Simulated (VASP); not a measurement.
# PtSe2 in VASP: single point with PBE+D3(BJ)

Aim: the single point of PtSe2 with PBE+D3(BJ).

Everything below comes from runs of VASP 6.6.1. Logs are shortened: lines on timing, memory, paths and dates and some standing lists are left out, and cuts for length are marked.

**1. The cell of the first run**

The cell holds a slab with vacuum, 3 atoms: a = 3.707 Å, b = 3.707 Å, c = 22.220 Å, α = 90.00°, β = 90.00°, γ = 120.00°.

**2. Single point, PBE+D3(BJ)**

File INCAR:

```
SYSTEM = PtSe2
ALGO = Normal
DIPOL = 0.5 0.5 0.402
EDIFF = 1E-6
ENCUT = 400
GGA = PE
GGA_COMPAT = .FALSE.
IDIPOL = 3
ISIF = 2
ISMEAR = 0
IVDW = 12
LASPH = .TRUE.
LCHARG = .FALSE.
LDIPOL = .TRUE.
LREAL = .FALSE.
LWAVE = .FALSE.
NBANDS = 18
NELM = 120
NELMDL = -8
PREC = Accurate
SIGMA = 0.04
```

File KPOINTS:

```
k-points
0
G
  12 12 1
  0 0 0
```

File POSCAR:

```
PtSe2
1.0
    3.7069206755      0.0000000000      0.0000000000
   -1.8534603378      3.2102874748      0.0000000000
    0.0000000000      0.0000000000     22.2200000000
Se Pt
2 1
Direct
    0.3333333333      0.6666666667      0.3419301784
    0.6666666667      0.3333333333      0.4612171127
    0.0000000000      0.0000000000      0.4017408522
```

Potentials or basis: VASP PAW PBE potentials, release 64 (Se, Pt).

Run with:

```sh
$ cat potpaw_PBE.64/Se/POTCAR potpaw_PBE.64/Pt/POTCAR > POTCAR
$ mpirun -np 1 vasp_std > vasp.out
```

OUTCAR:

```text
SYSTEM = PtSe2
   EDIFF = 1E-6
   ENCUT = 400
   GGA = PE
   ISIF = 2
   ISMEAR = 0
   IVDW = 12
   LASPH = .TRUE.
   LREAL = .FALSE.
   NELM = 120
   NELMDL = -8
   PREC = Accurate
 IVDW          = 12

 ion  position               nearest neighbor table
   1  0.333  0.667  0.342-   3 2.52   3 2.52   3 2.52
   2  0.667  0.333  0.461-   3 2.52   3 2.52   3 2.52
   3  0.000  0.000  0.402-   2 2.52   2 2.52   2 2.52   1 2.52   1 2.52   1 2.52

  LATTYP: Found a hexagonal cell.
 ALAT       =     3.7069206755
 C/A-ratio  =     5.9941935491

  Lattice vectors:

 A1 = (   3.7069206755,   0.0000000000,   0.0000000000)
 A2 = (  -1.8534603378,   3.2102874748,   0.0000000000)
 A3 = (   0.0000000000,   0.0000000000,  22.2200000000)

Analysis of symmetry for initial positions (statically):
=====================================================================
 Subroutine PRICEL returns:
 Original cell was already a primitive cell.

 Routine SETGRP: Setting up the symmetry group for a
 hexagonal supercell.

 Subroutine GETGRP returns: Found  6 space group operations
 (whereof  6 operations were pure point group operations)
 out of a pool of 24 trial point group operations.

The static configuration has the point symmetry C_3v.

Analysis of symmetry for dynamics (positions and initial velocities):
=====================================================================
 Subroutine PRICEL returns:
 Original cell was already a primitive cell.

 Routine SETGRP: Setting up the symmetry group for a
 hexagonal supercell.

 Subroutine GETGRP returns: Found  6 space group operations
 (whereof  6 operations were pure point group operations)
 out of a pool of 24 trial point group operations.

The dynamic configuration has the point symmetry C_3v.

 Subroutine INISYM returns: Found  6 space group operations
 (whereof  6 operations are pure point group operations),
 and found     1 'primitive' translations

----------------------------------------------------------------------------------------

                                     Primitive cell

  volume of cell :     264.4242

  direct lattice vectors                    reciprocal lattice vectors
     3.706920676  0.000000000  0.000000000     0.269765686  0.155749292  0.000000000
    -1.853460338  3.210287475  0.000000000     0.000000000  0.311498583  0.000000000
     0.000000000  0.000000000 22.220000000     0.000000000  0.000000000  0.045004500

  length of vectors
     3.706920676  3.706920676 22.220000000     0.311498583  0.311498583  0.045004500

  position of ions in fractional coordinates (direct lattice)
     0.333333333  0.666666667  0.341930178
     0.666666667  0.333333333  0.461217113
     0.000000000  0.000000000  0.401740852

  ion indices of the primitive-cell ions
   primitive index   ion index
                 1           1
                 2           2
                 3           3

----------------------------------------------------------------------------------------

 KPOINTS: k-points

Automatic generation of k-mesh.
 Grid dimensions read from file:
 generate k-points for:   12   12    1

 Generating k-lattice:

  Cartesian coordinates                     Fractional coordinates (reciprocal lattice)
     0.022480474  0.012979108  0.000000000     0.083333333  0.000000000  0.000000000
     0.000000000  0.025958215  0.000000000     0.000000000  0.083333333  0.000000000
     0.000000000  0.000000000  0.045004500     0.000000000  0.000000000  1.000000000

  Length of vectors
     0.025958215  0.025958215  0.045004500

  Shift w.r.t. Gamma in fractional coordinates (k-lattice)
     0.000000000  0.000000000  0.000000000

 Subroutine IBZKPT returns following result:
 ===========================================

 Found     19 irreducible k-points:

 Following reciprocal coordinates:
            Coordinates               Weight
  0.000000  0.000000  0.000000      1.000000
  0.083333  0.000000  0.000000      6.000000
  0.166667  0.000000  0.000000      6.000000
  0.250000  0.000000  0.000000      6.000000
  0.333333  0.000000  0.000000      6.000000
  0.416667  0.000000  0.000000      6.000000
[... 11 lines left out ...]
  0.333333  0.250000  0.000000     12.000000
  0.333333  0.333333  0.000000      2.000000
   k-points           NKPTS =     19   k-points in BZ     NKDIM =     19   number of bands    NBANDS=     18
   number of dos      NEDOS =    301   number of ions     NIONS =      3
   total plane-waves  NPLWV =  86400
   dimension x,y,z NGX =    24 NGY =   24 NGZ =  150
   dimension x,y,z NGXF=    48 NGYF=   48 NGZF=  300
   ions per type =               2   1
   NGX,Y,Z   is equivalent  to a cutoff of  10.76, 10.76, 11.22 a.u.
   NGXF,Y,Z  is equivalent  to a cutoff of  21.53, 21.53, 22.45 a.u.
 SYSTEM =  PtSe2
   PREC   = accura    normal or accurate (medium, high low for compatibility)
   ISTART =      0    job   : 0-new  1-cont  2-samecut
   ICHARG =      2    charge: 1-file 2-atom 10-const
   ISPIN  =      1    spin polarized calculation?
   LNONCOLLINEAR =      F non collinear calculations
   LSORBIT =      F    spin-orbit coupling
   LASPH  =      T    aspherical Exc in radial PAW
   ENCUT  =  400.0 eV  29.40 Ry    5.42 a.u.   6.05  6.05 36.24*2*pi/ulx,y,z
   NELM   =    120;   NELMIN=  2; NELMDL= -8     # of ELM steps
   EDIFF  = 0.1E-05   stopping-criterion for ELM
   LREAL  =      F    real-space projection
   EDIFFG = 0.1E-04   stopping-criterion for IOM
   NSW    =      0    number of steps for IOM
   IBRION =     -1    ionic relax: 0-MD 1-quasi-New 2-CG
   NFREE  =      0    steps in history (QN), initial steepest desc. (CG)
   ISIF   =      2    stress and relaxation
   ISYM   =      2    0-nonsym 1-usesym 2-fastsym
   POTIM  = 0.5000    time-step for ionic-motion
   TEBEG  =    0.0;   TEEND  =   0.0 temperature during run
   PSTRESS=    0.0 pullay stress
   NELECT =      22.0000    total number of electrons
   NUPDOWN=      -1.0000    fix difference up-down
   EMIN   =  10.00;   EMAX   =-10.00  energy-range for DOS
   EFERMI =   0.00;   METHOD = LEGACY
   ISMEAR =     0;   SIGMA  =   0.04  broadening in eV -4-tet -1-fermi 0-gaus
   EFERMI_NEDOS =   21; number of points for ismear=-14 and -15
   IALGO  =     38    algorithm
   IMIX   =      4    mixing-type and parameters
     AMIX     =   0.40;   BMIX     =  1.00
     AMIX_MAG =   1.60;   BMIX_MAG =  1.00
  volume/ion in A,a.u.               =      88.14       594.81
  Fermi-wavevector in a.u.,A,eV,Ry     =   0.714686  1.350561  6.949531  0.510776
  Thomas-Fermi vector in A             =   1.802651
   LORBIT       =      0    0 simple, 1 ext, 2 COOP (PROOUT), +10 PAW based schemes
   GGA     = PE    functional components
   LHFCALC =     F    Hartree Fock is set to
   AEXX    =    0.0000 exact exchange contribution
   IVDW    =    12    specifies the selected vdW correction
   LEPSILON=     F    determine dielectric tensor
   LRPA    =     F    only Hartree local field effects (RPA)
 non-spin polarized calculation
 Gauss-broadening in eV      SIGMA  =   0.04
  energy-cutoff  :      400.00
  volume of cell :      264.42
 maximum number of plane-waves:      4872
   NGX = 13   NGY = 13   NGZ = 73

 dipolmoment           0.000000      0.000000     -0.000079 electrons x Angstroem

 number of electron      21.9999990 magnetization

 dipolmoment           0.000000      0.000000      0.000019 electrons x Angstroem

 Free energy of the ion-electron system (eV)
  ---------------------------------------------------
  ext. energy  EPLUGINS =         0.00000000
  ---------------------------------------------------
  free energy    TOTEN  =       -14.28704199 eV

  energy without entropy =      -14.28704199  energy(sigma->0) =      -14.28704199

 E-fermi :  -2.8651     XC(G=0):  -3.0575

 val. band max:       -3.0966210289   @ k =   0.0833   0.0000   0.0000
 cond. band min:      -1.7298005558   @ k =   0.2500   0.0000   0.0000
 fundamental gap:      1.3668204731
 Fermi energy:        -2.8650992088

 k-point     1 :       0.0000    0.0000    0.0000
  band No.  band energies     occupation
      1     -17.1431      2.00000
      2     -15.3817      2.00000
      3      -8.2516      2.00000
      4      -8.1905      2.00000
      5      -8.1905      2.00000
      6      -5.9793      2.00000
[... 10 lines left out ...]
     17       2.5895      0.00000
     18       3.3855      0.00000

 k-point     2 :       0.0833    0.0000    0.0000
  band No.  band energies     occupation
      1     -17.0681      2.00000
      2     -15.3850      2.00000
      3      -8.2104      2.00000
      4      -8.1728      2.00000
      5      -8.1457      2.00000
      6      -6.0837      2.00000
[... 10 lines left out ...]
     17       2.9389      0.00000
     18       3.5218      0.00000

 k-point     3 :       0.1667    0.0000    0.0000
  band No.  band energies     occupation
      1     -16.8524      2.00000
      2     -15.3951      2.00000
      3      -8.2335      2.00000
      4      -8.0276      2.00000
      5      -7.9586      2.00000
      6      -6.4679      2.00000
[... 10 lines left out ...]
     17       3.2447      0.00000
     18       3.8154      0.00000

 k-point     4 :       0.2500    0.0000    0.0000
  band No.  band energies     occupation
      1     -16.5274      2.00000
      2     -15.4124      2.00000
      3      -8.2392      2.00000
      4      -7.8878      2.00000
      5      -7.7116      2.00000
      6      -7.0417      2.00000
[... 10 lines left out ...]
     17       3.6426      0.00000
     18       4.2980      0.00000

 k-point     5 :       0.3333    0.0000    0.0000
  band No.  band energies     occupation
      1     -16.1538      2.00000
      2     -15.4356      2.00000
      3      -8.4999      2.00000
      4      -7.7960      2.00000
      5      -7.7062      2.00000
      6      -6.9983      2.00000
[... 10 lines left out ...]
     17       4.0474      0.00000
     18       4.4628      0.00000

 k-point     6 :       0.4167    0.0000    0.0000
  band No.  band energies     occupation
      1     -15.8309      2.00000
      2     -15.4631      2.00000
      3      -9.0116      2.00000
      4      -7.7703      2.00000
      5      -7.4303      2.00000
      6      -6.7848      2.00000
[... 10 lines left out ...]
     17       4.4879      0.00000
     18       5.2737      0.00000

 k-point     7 :       0.5000    0.0000    0.0000
  band No.  band energies     occupation
      1     -15.6895      2.00000
      2     -15.4852      2.00000
      3      -9.2302      2.00000
      4      -7.7697      2.00000
      5      -7.0939      2.00000
      6      -6.9141      2.00000
[... 10 lines left out ...]
     17       5.0763      0.00000
     18       5.5931      0.00000

 k-point     8 :       0.0833    0.0833    0.0000
  band No.  band energies     occupation
      1     -16.9226      2.00000
      2     -15.3917      2.00000
      3      -8.2209      2.00000
      4      -8.0773      2.00000
      5      -8.0241      2.00000
      6      -6.2351      2.00000
[... 10 lines left out ...]
     17       3.5455      0.00000
     18       3.6824      0.00000
[... 124 lines left out ...]
     17       4.6721      0.00000
     18       4.8975      0.00000

 k-point    15 :       0.3333    0.1667    0.0000
  band No.  band energies     occupation
      1     -15.7211      2.00000
      2     -15.4643      2.00000
      3      -8.7734      2.00000
      4      -7.9336      2.00000
      5      -7.3123      2.00000
      6      -6.7133      2.00000
[... 10 lines left out ...]
     17       5.0766      0.00000
     18       5.5120      0.00000

 k-point    16 :       0.4167    0.1667    0.0000
  band No.  band energies     occupation
      1     -15.5942      2.00000
      2     -15.4848      2.00000
      3      -8.9517      2.00000
      4      -7.9331      2.00000
      5      -7.1500      2.00000
      6      -6.6951      2.00000
[... 10 lines left out ...]
     17       5.2188      0.00000
     18       5.3973      0.00000

 k-point    17 :       0.2500    0.2500    0.0000
  band No.  band energies     occupation
      1     -15.7306      2.00000
      2     -15.4583      2.00000
      3      -8.5196      2.00000
      4      -7.9512      2.00000
      5      -7.5192      2.00000
      6      -6.8398      2.00000
[... 10 lines left out ...]
     17       5.4480      0.00000
     18       5.5444      0.00000

 k-point    18 :       0.3333    0.2500    0.0000
  band No.  band energies     occupation
      1     -15.5479      2.00000
      2     -15.4746      2.00000
      3      -8.6245      2.00000
      4      -7.9861      2.00000
      5      -7.6103      2.00000
      6      -6.6824      2.00000
[... 10 lines left out ...]
     17       5.5376      0.00000
     18       5.9768      0.00000

 k-point    19 :       0.3333    0.3333    0.0000
  band No.  band energies     occupation
      1     -15.4886      2.00000
      2     -15.4720      2.00000
      3      -8.3823      2.00000
      4      -8.0119      2.00000
      5      -8.0018      2.00000
      6      -6.5802      2.00000
[... 10 lines left out ...]
     17       5.6741      0.00000
     18       5.9093      0.00000

------------------------ aborting loop because EDIFF is reached ----------------------------------------

 vacuum level on the upper side and lower side of the slab       (xc-potential included)        -0.007        -0.007

 Edisp (eV)   -0.89632

 E8    (eV) :    -0.4116

  FORCE on cell =-STRESS in cart. coord.  units (eV):
  Direction    XX          YY          ZZ          XY          YZ          ZX
  --------------------------------------------------------------------------------------
  -------------------------------------------------------------------------------------
  Total      -0.05061    -0.05061    -0.05243     0.00000     0.00000     0.00000
  in kB      -0.30662    -0.30662    -0.31767     0.00000     0.00000     0.00000
  external pressure =       -0.31 kB  Pullay stress =        0.00 kB

 VOLUME and BASIS-vectors are now :
 -----------------------------------------------------------------------------
  energy-cutoff  :      400.00
  volume of cell :      264.42
      direct lattice vectors                 reciprocal lattice vectors
     3.706920676  0.000000000  0.000000000     0.269765686  0.155749292  0.000000000
    -1.853460338  3.210287475  0.000000000     0.000000000  0.311498583  0.000000000
     0.000000000  0.000000000 22.220000000     0.000000000  0.000000000  0.045004500

 POSITION                                       TOTAL-FORCE (eV/Angst)
 -----------------------------------------------------------------------------------
     -0.00000      2.14019      7.59769         0.000000      0.000000      0.038784
      1.85346      1.07010     10.24824        -0.000000      0.000000      0.021880
      0.00000      0.00000      8.92668         0.000000     -0.000000     -0.060664
 -----------------------------------------------------------------------------------
    total drift:                                0.000000      0.000000     -0.000050

  FREE ENERGIE OF THE ION-ELECTRON SYSTEM (eV)
  ---------------------------------------------------
  free  energy   TOTEN  =       -15.1833659138 eV

  energy  without entropy=      -15.1833659138  energy(sigma->0) =      -15.18336591

 vacuum level on the upper side and lower side of the slab         2.546         2.545
```

Wall time 3.8 min (1 thread of Intel Xeon 8259CL, shared host); peak memory 0.26 GiB.

Results:

- Free energy: -15.1834 eV
- Largest force: 0.061 eV/Å
- Band gap on the k mesh: 1.37 eV (least direct gap 1.66 eV)
- Dispersion energy per atom: -0.299 eV

Forces on the atoms (eV/Å):
```
Se   0.000  0.000  0.039
Se   0.000  0.000  0.022
Pt   0.000  0.000 -0.061
```

Caveat: spin-orbit coupling is left out, which moves the levels of the heavy elements.
